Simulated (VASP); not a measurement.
Runs of VASP 6.6.1 on TiTe2. The structure is cubic, space group Fm-3m (No. 225). Conventional cell: a = 6.880 Å, b = 6.880 Å, c = 6.880 Å, α = 90.00°, β = 90.00°, γ = 90.00°. Within 3.9 Å of Ti (site symmetry m-3m) lie 8 Te at 2.98 Å. Te (site symmetry -43m) has 4 Ti at 2.98 Å and 6 Te at 3.44 Å within 3.9 Å. 

```csv
level,cutoff (eV),smearing,grid for exact exchange (PRECFOCK),share of exact exchange,screening parameter,gap on the mesh (eV),pressure (GPa)
PBE-based screened hybrid with 15 % exact exchange,400,fermi-dirac 0.02 eV,Normal,0.15,0.1 1/Å,none,-0.7
PBE,500,fermi-dirac 0.02 eV,-,-,-,none,0.9
HSE06,400,fermi-dirac 0.02 eV,Normal,0.25,0.2079 1/Å,none,(a)
r2SCAN,550,fermi-dirac 0.02 eV,-,-,-,none,0.5
PBE,500,gaussian 0.001 eV,-,-,-,none,0.9
PBE,500,methfessel-paxton 0.05 eV,-,-,-,none,0.9
```

Alike in all rows: task single point; potentials or basis VASP PAW PBE potentials, release 64 (Ti_sv, Te); no spin polarisation; cell as given; k mesh 4 × 4 × 4.

Fill in the values left out.

(a) -1.4.

Caveats: all runs use coarse meshes; the structure was generated, so it needn't be the stable form of TiTe2; spin-orbit coupling is left out, which moves the levels of the heavy elements; the PAW data sets were made with another functional, which shifts forces and pressure a little (at least some runs).

A k mesh can miss the band edges, and the runs leave out spin-orbit coupling on Te.

A gap of «none» marks levels without a gap at the run's occupations.

Timing: 6 timed runs behind this (inputs of 3 atoms) needed 20 s to 21 min of wall time each (median 67 s), on one MPI rank of Intel Xeon (Emerald Rapids). For example: PBE single point (3 runs), 20 to 23 s each; r2SCAN single point, 1.8 min; HSE06 single point, 21 min. Launch command: `mpirun -np 1 vasp_std > vasp.out`. The times give a sense of scale, and aren't a controlled comparison. The hosts were shared with other jobs.
